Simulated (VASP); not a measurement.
# FeCo in VASP: a series of runs

The runs below take FeCo through relaxation of the atoms, single point, with PBEsol.

All numbers are computed with VASP 6.6.1; they aren't measurements. Logs are shortened: lines on timing, memory, paths and dates and some standing lists are left out, and cuts for length are marked.

### Step 1. The cell of the first run

The cell holds a slab with vacuum, 6 atoms: a = 2.800 Å, b = 2.800 Å, c = 24.001 Å, α = 90.00°, β = 90.00°, γ = 90.00°.

### Step 2. Relaxation of the atoms, PBEsol, collinear spin, ferromagnetic start

INCAR reads:

```
  ALGO = Normal
  DIPOL = 0.5 0.5 0.500
  EDIFF = 1E-6
  EDIFFG = -0.03
  ENCUT = 520
  GGA = PS
  IBRION = 2
  IDIPOL = 3
  ISIF = 2
  ISMEAR = 0
  ISPIN = 2
  KPAR = 4
  LASPH = True
  LCHARG = False
  LDIPOL = True
  LMAXMIX = 4
  LORBIT = 11
  LREAL = False
  LWAVE = False
  MAGMOM = 2.99 2.99 2.99 1.98 1.98 1.98
  NELM = 150
  NSW = 90
  PREC = Accurate
  SIGMA = 0.1
```

KPOINTS reads:

```
k-points
0
Gamma
  10 10 1
```

POSCAR reads:

```
FeCo
1.0
    2.8004162930      0.0000000000      0.0000000000
    0.0000000000      2.8004162930      0.0000000000
    0.0000000000      0.0000000000     24.0010407325
Fe Co
3 3
Selective dynamics
Direct
    0.5000000000      0.5000000000      0.3541513093  F F F
    0.5000000000      0.5000000000      0.4708302619  F F F
    0.5000000000      0.5000000000      0.5875092144  T T T
    0.0000000000      0.0000000000      0.4124907856  F F F
    0.0000000000      0.0000000000      0.5291697381  T T T
    0.0000000000      0.0000000000      0.6458486907  T T T
```

Potentials or basis: VASP PAW PBE potentials, release 64 (Fe, Co).

On the command line:

```
$ cat potpaw_PBE.64/Fe/POTCAR potpaw_PBE.64/Co/POTCAR > POTCAR
$ mpirun -np 4 vasp_std > vasp.out
```

OUTCAR:

```text
EDIFF = 1E-6
   EDIFFG = -0.03
   ENCUT = 520
   GGA = PS
   IBRION = 2
   ISIF = 2
   ISMEAR = 0
   ISPIN = 2
   LASPH = True
   LORBIT = 11
   LREAL = False
   NELM = 150
   NSW = 90
   PREC = Accurate

 ion  position               nearest neighbor table
   1  0.500  0.500  0.354-   4 2.43   4 2.43   4 2.43   4 2.43   2 2.80
   2  0.500  0.500  0.471-   5 2.43   5 2.43   5 2.43   5 2.43   4 2.43   4 2.43   4 2.43   4 2.43
                             3 2.80   1 2.80
   3  0.500  0.500  0.588-   5 2.43   6 2.43   5 2.43   6 2.43   5 2.43   6 2.43   5 2.43   6 2.43
                             2 2.80
   4  0.000  0.000  0.412-   1 2.43   2 2.43   1 2.43   2 2.43   1 2.43   2 2.43   1 2.43   2 2.43
                             5 2.80
   5  0.000  0.000  0.529-   2 2.43   2 2.43   2 2.43   2 2.43   3 2.43   3 2.43   3 2.43   3 2.43
                             4 2.80   6 2.80
   6  0.000  0.000  0.646-   3 2.43   3 2.43   3 2.43   3 2.43   5 2.80

  LATTYP: Found a simple tetragonal cell.
 ALAT       =     2.8004162930
 C/A-ratio  =     8.5705260295

  Lattice vectors:

 A1 = (   2.8004162930,   0.0000000000,   0.0000000000)
 A2 = (   0.0000000000,   2.8004162930,   0.0000000000)
 A3 = (   0.0000000000,   0.0000000000,  24.0010407325)

Analysis of symmetry for initial positions (statically):
=====================================================================
 Subroutine PRICEL returns:
 Original cell was already a primitive cell.

 Routine SETGRP: Setting up the symmetry group for a
 simple tetragonal supercell.

 Subroutine GETGRP returns: Found  8 space group operations
 (whereof  8 operations were pure point group operations)
 out of a pool of 16 trial point group operations.

The static configuration has the point symmetry C_4v.

Analysis of symmetry for dynamics (positions and initial velocities):
=====================================================================
 Subroutine PRICEL returns:
 Original cell was already a primitive cell.

 Routine SETGRP: Setting up the symmetry group for a
 simple tetragonal supercell.

 Subroutine GETGRP returns: Found  8 space group operations
 (whereof  8 operations were pure point group operations)
 out of a pool of 16 trial point group operations.

The dynamic configuration has the point symmetry C_4v.

Analysis of constrained symmetry for selective dynamics:
=====================================================================
 Subroutine PRICEL returns:
 Original cell was already a primitive cell.

 Routine SETGRP: Setting up the symmetry group for a
 simple tetragonal supercell.

 Subroutine GETGRP returns: Found  8 space group operations
 (whereof  8 operations were pure point group operations)
 out of a pool of 16 trial point group operations.

The constrained configuration has the point symmetry C_4v.

Analysis of structural, dynamic, and magnetic symmetry:
=====================================================================
 Subroutine PRICEL returns:
 Original cell was already a primitive cell.

 Routine SETGRP: Setting up the symmetry group for a
 simple tetragonal supercell.

 Subroutine GETGRP returns: Found  8 space group operations
 (whereof  8 operations were pure point group operations)
 out of a pool of 16 trial point group operations.

The overall configuration has the point symmetry C_4v.

 Subroutine INISYM returns: Found  8 space group operations
 (whereof  8 operations are pure point group operations),
 and found     1 'primitive' translations

----------------------------------------------------------------------------------------

                                     Primitive cell

  volume of cell :     188.2241

  direct lattice vectors                    reciprocal lattice vectors
     2.800416293  0.000000000  0.000000000     0.357089766  0.000000000  0.000000000
     0.000000000  2.800416293  0.000000000     0.000000000  0.357089766  0.000000000
     0.000000000  0.000000000 24.001040733     0.000000000  0.000000000  0.041664860
[... 96 lines left out ...]
   POTIM  = 0.5000    time-step for ionic-motion
   TEBEG  =    0.0;   TEEND  =   0.0 temperature during run
   PSTRESS=    0.0 pullay stress
   NELECT =      51.0000    total number of electrons
   NUPDOWN=      -1.0000    fix difference up-down
   EMIN   =  10.00;   EMAX   =-10.00  energy-range for DOS
   EFERMI =   0.00;   METHOD = LEGACY
   ISMEAR =     0;   SIGMA  =   0.10  broadening in eV -4-tet -1-fermi 0-gaus
   EFERMI_NEDOS =   21; number of points for ismear=-14 and -15
   IALGO  =     38    algorithm
   IMIX   =      4    mixing-type and parameters
     AMIX     =   0.40;   BMIX     =  1.00
     AMIX_MAG =   1.60;   BMIX_MAG =  1.00
  volume/ion in A,a.u.               =      31.37       211.70
  Fermi-wavevector in a.u.,A,eV,Ry     =   1.059351  2.001883 15.268786  1.122224
  Thomas-Fermi vector in A             =   2.194693
   LORBIT       =     11    0 simple, 1 ext, 2 COOP (PROOUT), +10 PAW based schemes
   GGA     = PS    functional components
   LHFCALC =     F    Hartree Fock is set to
   AEXX    =    0.0000 exact exchange contribution
   IVDW    =     0    specifies the selected vdW correction
   LEPSILON=     F    determine dielectric tensor
   LRPA    =     F    only Hartree local field effects (RPA)
 conjugate gradient relaxation of ions
 spin polarized calculation
 Gauss-broadening in eV      SIGMA  =   0.10
  energy-cutoff  :      520.00
  volume of cell :      188.22
 maximum number of plane-waves:      5121
 NGX is ok and might be reduce to    24

--------------------------------------- Ionic step        1  -------------------------------------------

 number of electron      51.0000019 magnetization      13.7874832

 Free energy of the ion-electron system (eV)
  ---------------------------------------------------
  ext. energy  EPLUGINS =         0.00000000
  ---------------------------------------------------
  free energy    TOTEN  =       -47.20668519 eV

  energy without entropy =      -47.18390205  energy(sigma->0) =      -47.19529362

------------------------ aborting loop because EDIFF is reached ----------------------------------------

  FORCE on cell =-STRESS in cart. coord.  units (eV):
  Direction    XX          YY          ZZ          XY          YZ          ZX
  --------------------------------------------------------------------------------------
  -------------------------------------------------------------------------------------
  Total       -4.3297517     -4.3297517     -1.6602469      0.0000000     -0.0000000      0.0000000
  in kB      -36.8551606    -36.8551606    -14.1321420      0.0000000     -0.0000000      0.0000000
  external PRESSURE =     -29.2808211 kB  Pullay stress =       0.0000000 kB
[... 101 lines left out ...]
  FREE ENERGIE OF THE ION-ELECTRON SYSTEM (eV)
  ---------------------------------------------------
  free  energy   TOTEN  =       -47.2928991328 eV

  energy  without entropy=      -47.2687449383  energy(sigma->0) =      -47.28082204

[... ionic steps 4 to 7 ...]

--------------------------------------- Ionic step        8  -------------------------------------------

 number of electron      51.0000009 magnetization      13.6367949

------------------------ aborting loop because EDIFF is reached ----------------------------------------
[... 69 lines left out ...]
  FREE ENERGIE OF THE ION-ELECTRON SYSTEM (eV)
  ---------------------------------------------------
  free  energy   TOTEN  =       -47.2975240659 eV

  energy  without entropy=      -47.2738142975  energy(sigma->0) =      -47.28566918

 dipolmoment           0.000000      0.000000     -0.000347 electrons x Angstroem

--------------------------------------- Ionic step       10  -------------------------------------------

 number of electron      51.0000010 magnetization      13.6273546

 dipolmoment           0.000000      0.000000      0.006921 electrons x Angstroem

 Free energy of the ion-electron system (eV)
  ---------------------------------------------------
  ext. energy  EPLUGINS =         0.00000000
  ---------------------------------------------------
  free energy    TOTEN  =       -47.29967248 eV

  energy without entropy =      -47.27592292  energy(sigma->0) =      -47.28779770

 E-fermi :   0.3348     XC(G=0):  -5.5950

 val. band max:        0.3316461692   @ k =   0.4000   0.0000   0.0000
 cond. band min:       0.3362234533   @ k =   0.5000   0.0000   0.0000
 fundamental gap:      0.0045772841
 Fermi energy:         0.3347819440

 spin component 1

 k-point     1 :       0.0000    0.0000    0.0000
  band No.  band energies     occupation
      1      -8.4951      1.00000
      2      -7.2025      1.00000
      3      -5.5392      1.00000
      4      -5.0263      1.00000
      5      -4.9879      1.00000
      6      -4.4948      1.00000
[... 829 lines left out ...]
     36       5.9973      0.00000
     37       7.0212      0.00000
 Fermi energy:         0.3347819440

 spin component 2

 k-point     1 :       0.0000    0.0000    0.0000
  band No.  band energies     occupation
      1      -8.2428      1.00000
      2      -6.9126      1.00000
      3      -5.0640      1.00000
      4      -3.4711      1.00000
      5      -3.2119      1.00000
      6      -3.1388      1.00000
[... 829 lines left out ...]
     36       6.9555      0.00000
     37       8.4356      0.00000

------------------------ aborting loop because EDIFF is reached ----------------------------------------

 vacuum level on the upper side and lower side of the slab       (xc-potential included)         0.086        -0.070

  FORCE on cell =-STRESS in cart. coord.  units (eV):
  Direction    XX          YY          ZZ          XY          YZ          ZX
  --------------------------------------------------------------------------------------
  -------------------------------------------------------------------------------------
  Total       -3.3472858     -3.3472858     -0.4687452      0.0000000      0.0000000      0.0000000
  in kB      -28.4923395    -28.4923395     -3.9899932      0.0000000      0.0000000      0.0000000
  external PRESSURE =     -20.3248908 kB  Pullay stress =       0.0000000 kB
[... 21 lines left out ...]
  FREE ENERGIE OF THE ION-ELECTRON SYSTEM (eV)
  ---------------------------------------------------
  free  energy   TOTEN  =       -47.2996724798 eV

  energy  without entropy=      -47.2759229158  energy(sigma->0) =      -47.28779770

 reached required accuracy - stopping structural energy minimisation

 vacuum level on the upper side and lower side of the slab         4.552         4.392

 total charge

# of ion       s       p       d       tot
------------------------------------------
    1        0.449   0.349   6.138   6.936
    2        0.497   0.568   6.200   7.265
    3        0.505   0.569   6.231   7.306
    4        0.503   0.538   7.269   8.310
    5        0.499   0.537   7.275   8.311
    6        0.481   0.360   7.281   8.123
--------------------------------------------------
tot          2.935   2.921  40.395  46.251

 magnetization (x)

# of ion       s       p       d       tot
------------------------------------------
    1        0.016  -0.004   2.927   2.940
    2       -0.001  -0.042   2.743   2.700
    3       -0.006  -0.040   2.635   2.589
    4       -0.011  -0.050   1.776   1.716
    5       -0.010  -0.046   1.749   1.692
    6       -0.004  -0.019   1.813   1.789
--------------------------------------------------
tot         -0.016  -0.201  13.643  13.426
```

Wall time 16 min (4 MPI ranks of Intel Xeon 6975P-C (Granite Rapids), shared host); peak memory 0.54 GiB.

What came out:

```
Free energy                                           : -47.2997 eV
Energy gained by relaxing                             : 15.5 meV/atom
Ionic steps                                           : 10
Net moment                                            : 13.63 μB per cell
Site moments                                          : Fe +2.94, +2.70, +2.59; Co +1.72, +1.69, +1.79 μB
Valence electrons inside the program's atomic spheres : Fe 6.94, 7.26, 7.31; Co 8.31, 8.12 (each value once)
```

Step by step:
| step | energy change (eV) | largest force on free atoms (eV/Å) | pressure (GPa) |
| --- | --- | --- | --- |
| 1 | 0.0000 | 1.1726 | -2.93 |
| 2 | -0.0782 | 0.4401 | -2.64 |
| 3 | -0.0862 | 0.1545 | -2.47 |
| 4 | -0.0862 | 0.1732 | -2.50 |
| 5 | -0.0884 | 0.1210 | -2.41 |
| 6 | -0.0894 | 0.0723 | -2.35 |
| 7 | -0.0887 | 0.2455 | -2.22 |
| 8 | -0.0896 | 0.1207 | -2.31 |
| 9 | -0.0908 | 0.0980 | -2.24 |
| 10 | -0.0930 | 0.0281 | -2.03 |

Final structure:
```
Fe Co
1.0
     2.80042    0.00000    0.00000
     0.00000    2.80042    0.00000
     0.00000    0.00000   24.00104
Fe Co
3 3
Direct
  0.50000 0.50000 0.35415
  0.50000 0.50000 0.47083
  0.50000 0.50000 0.58927
  0.00000 0.00000 0.41249
  0.00000 0.00000 0.52823
  0.00000 0.00000 0.64078
```

Levels at points of the mesh, in eV from the Fermi level:
Spin up:
```
           k point  band 29  band 30  band 31  band 32  band 33  band 34  band 35  band 36
(0.00, 0.00, 0.00)    -1.47    -0.97    -0.94    -0.87    -0.87    -0.54     0.92     2.96
(0.50, 0.00, 0.00)    -0.55    -0.48    -0.38    -0.28    -0.17    -0.06     0.04     0.45
(0.50, 0.50, 0.00)    -1.10    -1.10     0.92     0.92     3.11     3.11     5.66     5.66
```
Spin down:
```csv
k point,band 16,band 17,band 18,band 19,band 20,band 21,band 22,band 23
"(0.00, 0.00, 0.00)",-0.70,-0.62,-0.62,-0.22,0.04,0.09,0.09,0.12
"(0.50, 0.00, 0.00)",-0.62,-0.54,-0.31,-0.14,0.00,0.27,0.43,0.54
"(0.50, 0.50, 0.00)",-1.03,0.53,0.54,0.61,0.64,0.69,0.89,0.91
```

Caveat: the PAW data sets were made with another functional, which shifts forces and pressure a little.

### Step 3. Single point, PBEsol, collinear spin, ferromagnetic start

INCAR reads:

```
SYSTEM = FeCo
PREC     = Accurate       ! precision mode
ENCUT    = 520            ! plane-wave cutoff, eV
EDIFF    = 1E-6           ! SCF threshold, eV
ISMEAR   = 0              ! smearing method
SIGMA    = 0.1            ! smearing width, eV
LREAL    = .False.        ! projectors in reciprocal space
LASPH    = .True.         ! aspherical terms in the spheres
NELM     = 150            ! most SCF steps
ALGO     = Normal         ! electronic algorithm
ISIF     = 2              ! what is computed and relaxed
LWAVE    = .False.        ! write WAVECAR
LCHARG   = .True.         ! write CHGCAR
ISPIN    = 2              ! spin polarisation
MAGMOM   = 2.99 2.99 2.99 1.98 1.98 1.98 ! initial moments
LORBIT   = 11             ! projections on sites
LMAXMIX  = 4              ! l up to which the mixer works
LDIPOL   = .True.       
IDIPOL   = 3            
DIPOL    = 0.5 0.5 0.499
GGA      = PS             ! functional
LELF     = .True.         ! ELF
LVHAR    = .True.       
LVACPOTAV= .True.       
NBANDS   = 38             ! bands
```

KPOINTS reads:

```
Automatic mesh
0
Gamma
  10 10 1
  0 0 0
```

POSCAR reads:

```
FeCo
1.0
    2.8004162579      0.0000000000      0.0000000000
    0.0000000000      2.8004162579      0.0000000000
    0.0000000000      0.0000000000     24.0010406447
Fe Co
3 3
Direct
    0.5000000000      0.5000000000      0.3541513106
    0.5000000000      0.5000000000      0.4708302621
    0.5000000000      0.5000000000      0.5891315348
    0.0000000000      0.0000000000      0.4124907864
    0.0000000000      0.0000000000      0.5280702746
    0.0000000000      0.0000000000      0.6407608833
```

Potentials or basis: VASP PAW PBE potentials, release 64 (Fe, Co).

On the command line:

```
$ cat potpaw_PBE.64/Fe/POTCAR potpaw_PBE.64/Co/POTCAR > POTCAR
$ mpirun -np 1 vasp_std > vasp.out
```

Wall time 26 min (1 thread of Oxide Virtual Turin-like, shared host); peak memory 0.5 GiB.

It converged, with:

* Free energy: -47.2997 eV
* Largest force: 0.442 eV/Å
* Net moment: 13.63 μB per cell
* Site moments: Fe +2.94, +2.70, +2.59; Co +1.72, +1.69, +1.79 μB
* Valence electrons inside the program's atomic spheres: Fe 6.94, 7.27, 7.30; Co 8.31, 8.12 (each value once)

Forces on the atoms (eV/Å):
```
Fe   0.000  0.000  0.345
Fe   0.000  0.000  0.117
Fe   0.000  0.000  0.009
Co   0.000  0.000 -0.442
Co   0.000  0.000  0.003
Co   0.000  0.000 -0.033
```

Levels at points of the mesh, in eV from the Fermi level:
Spin up:
```csv
k point,band 28,band 29,band 30,band 31,band 32,band 33,band 34,band 35,band 36,band 37
"(0.00, 0.00, 0.00)",-1.47,-1.47,-0.97,-0.94,-0.87,-0.87,-0.54,0.92,2.95,3.90
"(0.50, 0.00, 0.00)",-0.89,-0.55,-0.49,-0.38,-0.28,-0.17,-0.06,0.04,0.45,2.96
"(0.50, 0.50, 0.00)",-1.20,-1.10,-1.10,0.92,0.92,3.12,3.12,5.66,5.66,6.69
```
Spin down:
```
           k point  band 15  band 16  band 17  band 18  band 19  band 20  band 21  band 22  band 23  band 24
(0.00, 0.00, 0.00)    -0.73    -0.70    -0.62    -0.62    -0.22     0.04     0.09     0.09     0.12     0.20
(0.50, 0.00, 0.00)    -0.95    -0.63    -0.54    -0.31    -0.15     0.00     0.27     0.43     0.54     0.64
(0.50, 0.50, 0.00)    -1.03    -1.03     0.53     0.54     0.62     0.63     0.69     0.89     0.91     0.91
```

Caveat: the PAW data sets were made with another functional, which shifts forces and pressure a little.

(Part 1 of 2 ends here.)
